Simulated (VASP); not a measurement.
## MgPb2N2: single point with RPBE

The system is MgPb2N2.

```
CELL_PARAMETERS angstrom
3.39174 0.00000 0.00000
-1.69587 2.93734 0.00000
0.00000 0.00000 9.23496
ATOMIC_POSITIONS crystal
Mg 0.00000 0.00000 0.00000
Pb 0.66667 0.33333 0.28655
Pb 0.33333 0.66667 0.71345
N 0.66667 0.33333 0.86182
N 0.33333 0.66667 0.13818
```

```
Program             : VASP 6.6.1
Task                : single point
Functional          : RPBE
Potentials or basis : VASP PAW PBE potentials, release 64 (Mg, Pb_d, N)
Cutoff              : 600 eV
k mesh              : 1 × 7 × 1
Occupations         : gaussian, width 0.01 eV
Spin                : no spin polarisation
```

```
Pressure               : -0.4 GPa
Largest force          : 1.365 eV/Å
Band gap on the k mesh : 0.36 eV
```

Forces on the atoms (eV/Å):
```
Mg   0.000  0.000  0.000
Pb   0.000 -0.876  1.047
Pb   0.000  0.876 -1.047
N    0.000 -0.894  0.861
N    0.000  0.893 -0.861
```

Stress tensor (GPa, compression positive):
```
-22.75   0.00   0.00
  0.00  11.90  -4.79
  0.00  -4.79   9.66
```

Levels at points of the mesh, in eV from the valence-band top:
```csv
k point,band 18,band 19,band 20,band 21,band 22,band 23
"(0.00, 0.00, 0.00)",-0.57,-0.39,0.00,0.36,2.54,7.00
```

It took 24 s on 1 thread of AMD EPYC (Zen 3), on a shared host, peak memory 0.21 GiB.

Caveat: the k points lie up to 1.86 Å⁻¹ apart, too coarse for converged energies, forces and pressures; the PAW data sets were made with another functional, which shifts forces and pressure a little; spin-orbit coupling is left out, which moves the levels of the heavy elements. A k mesh can miss the band edges.
